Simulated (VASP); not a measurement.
# Nd (Fm-3m) in VASP: single point with PBEsol

Aim: the single point of Nd with PBEsol.

All numbers are computed with VASP 6.6.1; they aren't measurements. Logs are shortened: lines on timing, memory, paths and dates and some standing lists are left out, and cuts for length are marked.

## 1. The cell of the first run

Symmetry: Fm-3m, No. 225, cubic system. The conventional cell has a = 4.917 Å, b = 4.917 Å, c = 4.917 Å, α = 90.00°, β = 90.00°, γ = 90.00°. Within 4.6 Å of Nd (site symmetry m-3m) lie 12 Nd at 3.48 Å.

This isn't the form of Nd at room conditions, which is double hcp.

## 2. Single point, PBEsol, collinear spin, ferromagnetic start

INCAR

```
PREC = Accurate
ENCUT = 600
EDIFF = 1E-6
ISMEAR = 0
SIGMA = 0.05
LREAL = F
LASPH = T
NELM = 200
ALGO = Normal
ISIF = 2
LWAVE = F
LCHARG = T
ISPIN = 2
MAGMOM = 3
LORBIT = 11
LMAXMIX = 6
GGA = PS
LELF = T
LVHAR = T
NBANDS = 17
GGA_COMPAT = F
```

KPOINTS

```
regular mesh
0
Gamma
  6 6 6
```

POSCAR

```
Nd
1.0
    0.0000000000      2.4585000000      2.4585000000
    2.4585000000      0.0000000000      2.4585000000
    2.4585000000      2.4585000000      0.0000000000
Nd
1
Direct
    0.0000000000      0.0000000000      0.0000000000
```

Potentials or basis: VASP PAW PBE potentials, release 64 (Nd).

On the command line:

```
> cat potpaw_PBE.64/Nd/POTCAR > POTCAR
> mpirun -np 1 vasp_std > vasp.out
```

OUTCAR:

```text
PREC = Accurate
   ENCUT = 600
   EDIFF = 1E-6
   ISMEAR = 0
   LREAL = F
   LASPH = T
   NELM = 200
   ISIF = 2
   ISPIN = 2
   LORBIT = 11
   GGA = PS

 ion  position               nearest neighbor table
   1  0.000  0.000  0.000-

  LATTYP: Found a face centered cubic cell.
 ALAT       =     4.9170000000

  Lattice vectors:

 A1 = (   0.0000000000,   2.4585000000,   2.4585000000)
 A2 = (   2.4585000000,   0.0000000000,   2.4585000000)
 A3 = (   2.4585000000,   2.4585000000,   0.0000000000)

Analysis of symmetry for initial positions (statically):
=====================================================================
 Subroutine PRICEL returns:
 Original cell was already a primitive cell.

 Routine SETGRP: Setting up the symmetry group for a
 face centered cubic supercell.

 Subroutine GETGRP returns: Found 48 space group operations
 (whereof 48 operations were pure point group operations)
 out of a pool of 48 trial point group operations.

The static configuration has the point symmetry O_h .

Analysis of symmetry for dynamics (positions and initial velocities):
=====================================================================
 Subroutine PRICEL returns:
 Original cell was already a primitive cell.

 Routine SETGRP: Setting up the symmetry group for a
 face centered cubic supercell.

 Subroutine GETGRP returns: Found 48 space group operations
 (whereof 48 operations were pure point group operations)
 out of a pool of 48 trial point group operations.

The dynamic configuration has the point symmetry O_h .

Analysis of structural, dynamic, and magnetic symmetry:
=====================================================================
 Subroutine PRICEL returns:
 Original cell was already a primitive cell.

 Routine SETGRP: Setting up the symmetry group for a
 face centered cubic supercell.

 Subroutine GETGRP returns: Found 48 space group operations
 (whereof 48 operations were pure point group operations)
 out of a pool of 48 trial point group operations.

The overall configuration has the point symmetry O_h .

 Subroutine INISYM returns: Found 48 space group operations
 (whereof 48 operations are pure point group operations),
 and found     1 'primitive' translations

----------------------------------------------------------------------------------------

                                     Primitive cell

  volume of cell :      29.7194

  direct lattice vectors                    reciprocal lattice vectors
     0.000000000  2.458500000  2.458500000    -0.203376042  0.203376042  0.203376042
     2.458500000  0.000000000  2.458500000     0.203376042 -0.203376042  0.203376042
     2.458500000  2.458500000  0.000000000     0.203376042  0.203376042 -0.203376042

  length of vectors
     3.476844043  3.476844043  3.476844043     0.352257638  0.352257638  0.352257638

  position of ions in fractional coordinates (direct lattice)
     0.000000000  0.000000000  0.000000000

  ion indices of the primitive-cell ions
   primitive index   ion index
                 1           1

----------------------------------------------------------------------------------------

 KPOINTS: regular mesh

Automatic generation of k-mesh.
 Grid dimensions read from file:
 generate k-points for:    6    6    6

 Generating k-lattice:

  Cartesian coordinates                     Fractional coordinates (reciprocal lattice)
    -0.033896007  0.033896007  0.033896007     0.166666667  0.000000000  0.000000000
     0.033896007 -0.033896007  0.033896007     0.000000000  0.166666667  0.000000000
     0.033896007  0.033896007 -0.033896007     0.000000000  0.000000000  0.166666667

  Length of vectors
     0.058709606  0.058709606  0.058709606

  Shift w.r.t. Gamma in fractional coordinates (k-lattice)
     0.000000000  0.000000000  0.000000000

 Subroutine IBZKPT returns following result:
 ===========================================

 Found     16 irreducible k-points:

 Following reciprocal coordinates:
            Coordinates               Weight
  0.000000  0.000000  0.000000      1.000000
  0.166667  0.000000  0.000000      8.000000
  0.333333  0.000000  0.000000      8.000000
  0.500000  0.000000  0.000000      4.000000
  0.166667  0.166667  0.000000      6.000000
  0.333333  0.166667  0.000000     24.000000
[... 8 lines left out ...]
 -0.333333  0.333333  0.166667     24.000000
 -0.333333  0.500000  0.166667     12.000000
   k-points           NKPTS =     16   k-points in BZ     NKDIM =     16   number of bands    NBANDS=     17
   number of dos      NEDOS =    301   number of ions     NIONS =      1
   total plane-waves  NPLWV =  21952
   dimension x,y,z NGX =    28 NGY =   28 NGZ =   28
   dimension x,y,z NGXF=    56 NGYF=   56 NGZF=   56
   ions per type =               1
   NGX,Y,Z   is equivalent  to a cutoff of  13.39, 13.39, 13.39 a.u.
   NGXF,Y,Z  is equivalent  to a cutoff of  26.78, 26.78, 26.78 a.u.
 SYSTEM =  unknown system
   PREC   = accura    normal or accurate (medium, high low for compatibility)
   ISTART =      0    job   : 0-new  1-cont  2-samecut
   ICHARG =      2    charge: 1-file 2-atom 10-const
   ISPIN  =      2    spin polarized calculation?
   LNONCOLLINEAR =      F non collinear calculations
   LSORBIT =      F    spin-orbit coupling
   LASPH  =      T    aspherical Exc in radial PAW
   ENCUT  =  600.0 eV  44.10 Ry    6.64 a.u.   6.94  6.94  6.94*2*pi/ulx,y,z
   NELM   =    200;   NELMIN=  2; NELMDL= -5     # of ELM steps
   EDIFF  = 0.1E-05   stopping-criterion for ELM
   LREAL  =      F    real-space projection
   EDIFFG = 0.1E-04   stopping-criterion for IOM
   NSW    =      0    number of steps for IOM
   IBRION =     -1    ionic relax: 0-MD 1-quasi-New 2-CG
   NFREE  =      0    steps in history (QN), initial steepest desc. (CG)
   ISIF   =      2    stress and relaxation
   ISYM   =      2    0-nonsym 1-usesym 2-fastsym
   POTIM  = 0.5000    time-step for ionic-motion
   TEBEG  =    0.0;   TEEND  =   0.0 temperature during run
   PSTRESS=    0.0 pullay stress
   NELECT =      14.0000    total number of electrons
   NUPDOWN=      -1.0000    fix difference up-down
   EMIN   =  10.00;   EMAX   =-10.00  energy-range for DOS
   EFERMI =   0.00;   METHOD = LEGACY
   ISMEAR =     0;   SIGMA  =   0.05  broadening in eV -4-tet -1-fermi 0-gaus
   EFERMI_NEDOS =   21; number of points for ismear=-14 and -15
   IALGO  =     38    algorithm
   IMIX   =      4    mixing-type and parameters
     AMIX     =   0.40;   BMIX     =  1.00
     AMIX_MAG =   1.60;   BMIX_MAG =  1.00
  volume/ion in A,a.u.               =      29.72       200.56
  Fermi-wavevector in a.u.,A,eV,Ry     =   1.273808  2.407148 22.076633  1.622587
  Thomas-Fermi vector in A             =   2.406611
   LORBIT       =     11    0 simple, 1 ext, 2 COOP (PROOUT), +10 PAW based schemes
   GGA     = PS    functional components
   LHFCALC =     F    Hartree Fock is set to
   AEXX    =    0.0000 exact exchange contribution
   IVDW    =     0    specifies the selected vdW correction
   LEPSILON=     F    determine dielectric tensor
   LRPA    =     F    only Hartree local field effects (RPA)
 spin polarized calculation
 Gauss-broadening in eV      SIGMA  =   0.05
  energy-cutoff  :      600.00
  volume of cell :       29.72
 maximum number of plane-waves:      1002
   NGX = 13   NGY = 13   NGZ = 13

 number of electron      13.9999995 magnetization       3.7696223

 Free energy of the ion-electron system (eV)
  ---------------------------------------------------
  ext. energy  EPLUGINS =         0.00000000
  ---------------------------------------------------
  free energy    TOTEN  =        -6.78796080 eV

  energy without entropy =       -6.77976111  energy(sigma->0) =       -6.78386095

 E-fermi :   5.3067     XC(G=0): -10.6946

 val. band max:        5.2957511396   @ k =   0.1667   0.1667   0.0000
 cond. band min:       5.3113009942   @ k =   0.1667   0.1667   0.0000
 fundamental gap:      0.0155498546
 Fermi energy:         5.3066534914

 spin component 1

 k-point     1 :       0.0000    0.0000    0.0000
  band No.  band energies     occupation
      1     -31.8931      1.00000
      2     -12.1846      1.00000
      3     -12.1846      1.00000
      4     -12.1846      1.00000
      5       1.5124      1.00000
      6       5.2671      0.86813
[... 9 lines left out ...]
     16      10.0998      0.00000
     17      10.0998      0.00000

 k-point     2 :       0.1667    0.0000    0.0000
  band No.  band energies     occupation
      1     -31.8337      1.00000
      2     -12.6715      1.00000
      3     -12.2416      1.00000
      4     -12.2416      1.00000
      5       2.4022      1.00000
      6       5.1413      1.00000
[... 9 lines left out ...]
     16       9.8475      0.00000
     17       9.8475      0.00000
[... 248 lines left out ...]
      6       4.7783      1.00000
[... 9 lines left out ...]
     16      11.8652      0.00000
     17      15.0442      0.00000

 k-point    16 :      -0.3333    0.5000    0.1667
  band No.  band energies     occupation
      1     -31.5683      1.00000
      2     -13.5789      1.00000
      3     -13.0787      1.00000
      4     -12.8379      1.00000
      5       3.9416      1.00000
      6       4.6008      1.00000
[... 9 lines left out ...]
     16      13.1212      0.00000
     17      15.1742      0.00000
 Fermi energy:         5.3066534914

 spin component 2

 k-point     1 :       0.0000    0.0000    0.0000
  band No.  band energies     occupation
      1     -30.3313      1.00000
      2     -10.9095      1.00000
      3     -10.9095      1.00000
      4     -10.9095      1.00000
      5       2.2267      1.00000
      6       6.8330      0.00000
[... 9 lines left out ...]
     16      10.8653      0.00000
     17      10.8653      0.00000

 k-point     2 :       0.1667    0.0000    0.0000
  band No.  band energies     occupation
      1     -30.2664      1.00000
      2     -11.4340      1.00000
      3     -10.9691      1.00000
      4     -10.9691      1.00000
      5       3.1407      1.00000
      6       6.4832      0.00000
[... 9 lines left out ...]
     16      10.6729      0.00000
     17      10.6729      0.00000
[... 261 lines left out ...]
 k-point    16 :      -0.3333    0.5000    0.1667
  band No.  band energies     occupation
      1     -29.9762      1.00000
      2     -12.3915      1.00000
      3     -11.8613      1.00000
      4     -11.6086      1.00000
      5       4.5071      1.00000
      6       5.5823      0.00000
[... 9 lines left out ...]
     16      14.1206      0.00000
     17      16.1579      0.00000

------------------------ aborting loop because EDIFF is reached ----------------------------------------

  FORCE on cell =-STRESS in cart. coord.  units (eV):
  Direction    XX          YY          ZZ          XY          YZ          ZX
  --------------------------------------------------------------------------------------
  -------------------------------------------------------------------------------------
  Total       -0.4451592     -0.4451592     -0.4451592      0.0000000      0.0000000      0.0000000
  in kB      -23.9985661    -23.9985661    -23.9985661      0.0000000      0.0000000      0.0000000
  external PRESSURE =     -23.9985661 kB  Pullay stress =       0.0000000 kB

 VOLUME and BASIS-vectors are now :
 -----------------------------------------------------------------------------
  energy-cutoff  :      600.00
  volume of cell :       29.72
      direct lattice vectors                 reciprocal lattice vectors
     0.000000000  2.458500000  2.458500000    -0.203376042  0.203376042  0.203376042
     2.458500000  0.000000000  2.458500000     0.203376042 -0.203376042  0.203376042
     2.458500000  2.458500000  0.000000000     0.203376042  0.203376042 -0.203376042

 POSITION                                       TOTAL-FORCE (eV/Angst)
 -----------------------------------------------------------------------------------
      0.00000      0.00000      0.00000         0.000000      0.000000      0.000000
 -----------------------------------------------------------------------------------
    total drift:                                0.000000     -0.000000     -0.000000

  FREE ENERGIE OF THE ION-ELECTRON SYSTEM (eV)
  ---------------------------------------------------
  free  energy   TOTEN  =        -6.7879607987 eV

  energy  without entropy=       -6.7797611109  energy(sigma->0) =       -6.78386095

 total charge

# of ion       s       p       d       f       tot
--------------------------------------------------
    1        2.022   5.299   0.664   3.226  11.211

 magnetization (x)

# of ion       s       p       d       f       tot
--------------------------------------------------
    1       -0.004  -0.096   0.157   3.166   3.223
```

It took 42 s on 1 thread of Intel Xeon (Emerald Rapids), shared host; peak memory 0.19 GiB.

Results:

```
Free energy                                           : -6.7880 eV
Pressure                                              : -2.4 GPa
Net moment                                            : 3.77 μB per cell
Site moments                                          : Nd +3.22 μB
Valence electrons inside the program's atomic spheres : Nd 11.21
```

Caveat: the k points lie up to 0.37 Å⁻¹ apart; the magnetic or orbital state may not be the lowest; the PAW data sets were made with another functional, which shifts forces and pressure a little; spin-orbit coupling is left out, which moves the levels of the heavy elements; semilocal functionals describe open f shells poorly, which spoils levels, moments and volumes.
